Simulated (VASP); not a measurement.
# K3Rb (Fm-3m) in VASP: single point with LDA

Aim: the single point of K3Rb with LDA.

All numbers are computed with VASP 6.6.1; they aren't measurements. Logs are shortened: lines on timing, memory, paths and dates and some standing lists are left out, and cuts for length are marked.

## 1. The cell of the first run

The structure is cubic, space group Fm-3m (No. 225). The conventional cell has a = 10.904 Å, b = 10.904 Å, c = 10.904 Å, α = 90.00°, β = 90.00°, γ = 90.00°.

## 2. Single point, LDA

Input file INCAR:

```
SYSTEM = K3Rb
PREC = Accurate
ENCUT = 500
EDIFF = 1E-6
ISMEAR = -1
SIGMA = 0.1
LREAL = .False.
LASPH = .True.
NELM = 120
ALGO = Normal
ISIF = 2
LWAVE = .False.
LCHARG = .False.
GGA = CA
NBANDS = 26
GGA_COMPAT = .False.
```

Input file KPOINTS:

```
regular mesh
0
Gamma
  4 4 4
  0 0 0
```

Input file POSCAR:

```
K3Rb
1.0
    0.0000000000      5.4521046300      5.4521046300
    5.4521046300      0.0000000000      5.4521046300
    5.4521046300      5.4521046300      0.0000000000
K Rb
3 1
Direct
    0.2500000005      0.2500000005      0.2500000005
    0.7499999995      0.7499999995      0.7499999995
    0.5000000000      0.5000000000      0.5000000000
    0.0000000000      0.0000000000      0.0000000000
```

Potentials or basis: VASP PAW LDA potentials, release 64 (K_sv, Rb_sv).

Run with:

```bash
$ cat potpaw_LDA.64/K_sv/POTCAR potpaw_LDA.64/Rb_sv/POTCAR > POTCAR
$ mpirun -np 1 vasp_std > vasp.out
```

OUTCAR:

```text
SYSTEM = K3Rb
   PREC = Accurate
   ENCUT = 500
   EDIFF = 1E-6
   ISMEAR = -1
   LREAL = .False.
   LASPH = .True.
   NELM = 120
   ISIF = 2
   GGA = CA

 ion  position               nearest neighbor table
   1  0.250  0.250  0.250-   4 4.72   4 4.72   4 4.72   4 4.72
   2  0.750  0.750  0.750-   4 4.72   4 4.72   4 4.72   4 4.72
   3  0.500  0.500  0.500-
   4  0.000  0.000  0.000-   2 4.72   2 4.72   2 4.72   1 4.72   1 4.72   1 4.72   2 4.72   1 4.72

  LATTYP: Found a face centered cubic cell.
 ALAT       =    10.9042092600

  Lattice vectors:

 A1 = (   0.0000000000,   5.4521046300,   5.4521046300)
 A2 = (   5.4521046300,   0.0000000000,   5.4521046300)
 A3 = (   5.4521046300,   5.4521046300,   0.0000000000)

Analysis of symmetry for initial positions (statically):
=====================================================================
 Subroutine PRICEL returns:
 Original cell was already a primitive cell.

 Routine SETGRP: Setting up the symmetry group for a
 face centered cubic supercell.

 Subroutine GETGRP returns: Found 48 space group operations
 (whereof 48 operations were pure point group operations)
 out of a pool of 48 trial point group operations.

The static configuration has the point symmetry O_h .

Analysis of symmetry for dynamics (positions and initial velocities):
=====================================================================
 Subroutine PRICEL returns:
 Original cell was already a primitive cell.

 Routine SETGRP: Setting up the symmetry group for a
 face centered cubic supercell.

 Subroutine GETGRP returns: Found 48 space group operations
 (whereof 48 operations were pure point group operations)
 out of a pool of 48 trial point group operations.

The dynamic configuration has the point symmetry O_h .

 Subroutine INISYM returns: Found 48 space group operations
 (whereof 48 operations are pure point group operations),
 and found     1 'primitive' translations

----------------------------------------------------------------------------------------

                                     Primitive cell

  volume of cell :     324.1325

[... 68 lines left out ...]
   ICHARG =      2    charge: 1-file 2-atom 10-const
   ISPIN  =      1    spin polarized calculation?
   LNONCOLLINEAR =      F non collinear calculations
   LSORBIT =      F    spin-orbit coupling
   LASPH  =      T    aspherical Exc in radial PAW
   ENCUT  =  500.0 eV  36.75 Ry    6.06 a.u.  14.06 14.06 14.06*2*pi/ulx,y,z
   NELM   =    120;   NELMIN=  2; NELMDL= -5     # of ELM steps
   EDIFF  = 0.1E-05   stopping-criterion for ELM
   LREAL  =      F    real-space projection
   EDIFFG = 0.1E-04   stopping-criterion for IOM
   NSW    =      0    number of steps for IOM
   IBRION =     -1    ionic relax: 0-MD 1-quasi-New 2-CG
   NFREE  =      0    steps in history (QN), initial steepest desc. (CG)
   ISIF   =      2    stress and relaxation
   ISYM   =      2    0-nonsym 1-usesym 2-fastsym
   POTIM  = 0.5000    time-step for ionic-motion
   TEBEG  =    0.0;   TEEND  =   0.0 temperature during run
   PSTRESS=    0.0 pullay stress
   NELECT =      36.0000    total number of electrons
   NUPDOWN=      -1.0000    fix difference up-down
   EMIN   =  10.00;   EMAX   =-10.00  energy-range for DOS
   EFERMI =   0.00;   METHOD = LEGACY
   ISMEAR =    -1;   SIGMA  =   0.10  broadening in eV -4-tet -1-fermi 0-gaus
   EFERMI_NEDOS =   21; number of points for ismear=-14 and -15
   IALGO  =     38    algorithm
   IMIX   =      4    mixing-type and parameters
     AMIX     =   0.40;   BMIX     =  1.00
     AMIX_MAG =   1.60;   BMIX_MAG =  1.00
  volume/ion in A,a.u.               =      81.03       546.84
  Fermi-wavevector in a.u.,A,eV,Ry     =   0.786928  1.487078  8.425478  0.619255
  Thomas-Fermi vector in A             =   1.891565
   LORBIT       =      0    0 simple, 1 ext, 2 COOP (PROOUT), +10 PAW based schemes
   GGA     = CA    functional components
   LHFCALC =     F    Hartree Fock is set to
   AEXX    =    0.0000 exact exchange contribution
   IVDW    =     0    specifies the selected vdW correction
   LEPSILON=     F    determine dielectric tensor
   LRPA    =     F    only Hartree local field effects (RPA)
 non-spin polarized calculation
  energy-cutoff  :      500.00
  volume of cell :      324.13
 maximum number of plane-waves:      8291
   NGX = 29   NGY = 29   NGZ = 29

 number of electron      35.9999995 magnetization

 Free energy of the ion-electron system (eV)
  ---------------------------------------------------
  ext. energy  EPLUGINS =         0.00000000
  ---------------------------------------------------
  free energy    TOTEN  =        -4.49127750 eV

  energy without entropy =       -4.38255460  energy(sigma->0) =       -4.43691605

 E-fermi :  -0.3796     XC(G=0):  -5.7158

 val. band max:       -0.4019631441   @ k =  -0.2500   0.2500   0.0000
 cond. band min:      -0.3786657886   @ k =  -0.2500   0.2500   0.0000
 fundamental gap:      0.0232973555
 Fermi energy:        -0.3795609542

 k-point     1 :       0.0000    0.0000    0.0000
  band No.  band energies     occupation
      1     -32.2575      2.00000
      2     -32.2570      2.00000
      3     -32.2223      2.00000
      4     -29.0822      2.00000
      5     -15.9705      2.00000
      6     -15.9705      2.00000
[... 221 lines left out ...]
     25       2.5767      0.00000
     26       2.7652      0.00000

------------------------ aborting loop because EDIFF is reached ----------------------------------------

  FORCE on cell =-STRESS in cart. coord.  units (eV):
  Direction    XX          YY          ZZ          XY          YZ          ZX
  --------------------------------------------------------------------------------------
  -------------------------------------------------------------------------------------
  Total       -1.1011797     -1.1011797     -1.1011797      0.0000000      0.0000000      0.0000000
  in kB       -5.4430991     -5.4430991     -5.4430991      0.0000000      0.0000000      0.0000000
  external PRESSURE =      -5.4430991 kB  Pullay stress =       0.0000000 kB

 VOLUME and BASIS-vectors are now :
 -----------------------------------------------------------------------------
  energy-cutoff  :      500.00
  volume of cell :      324.13
      direct lattice vectors                 reciprocal lattice vectors
     0.000000000  5.452104630  5.452104630    -0.091707704  0.091707704  0.091707704
     5.452104630  0.000000000  5.452104630     0.091707704 -0.091707704  0.091707704
     5.452104630  5.452104630  0.000000000     0.091707704  0.091707704 -0.091707704

 POSITION                                       TOTAL-FORCE (eV/Angst)
 -----------------------------------------------------------------------------------
      2.72605      2.72605      2.72605        -0.000000     -0.000000     -0.000000
      8.17816      8.17816      8.17816         0.000000      0.000000     -0.000000
      5.45210      5.45210      5.45210         0.000000     -0.000000      0.000000
      0.00000      0.00000      0.00000         0.000000     -0.000000      0.000000
 -----------------------------------------------------------------------------------
    total drift:                                0.000000      0.000000      0.000000

  FREE ENERGIE OF THE ION-ELECTRON SYSTEM (eV)
  ---------------------------------------------------
  free  energy   TOTEN  =        -4.4912775006 eV

  energy  without entropy=       -4.3825546028  energy(sigma->0) =       -4.43691605
```

Run time: 61 s. Hardware: 1 thread of Intel Xeon (Emerald Rapids), shared host; peak memory 0.33 GiB.

Results:

- Free energy: -4.4913 eV
- Pressure: -0.5 GPa
- Band gap on the k mesh: zero (bands 18 and 19 overlap by 1.66 eV)

The gap in the log of VASP goes by the Fermi energy; the results here count the filled bands.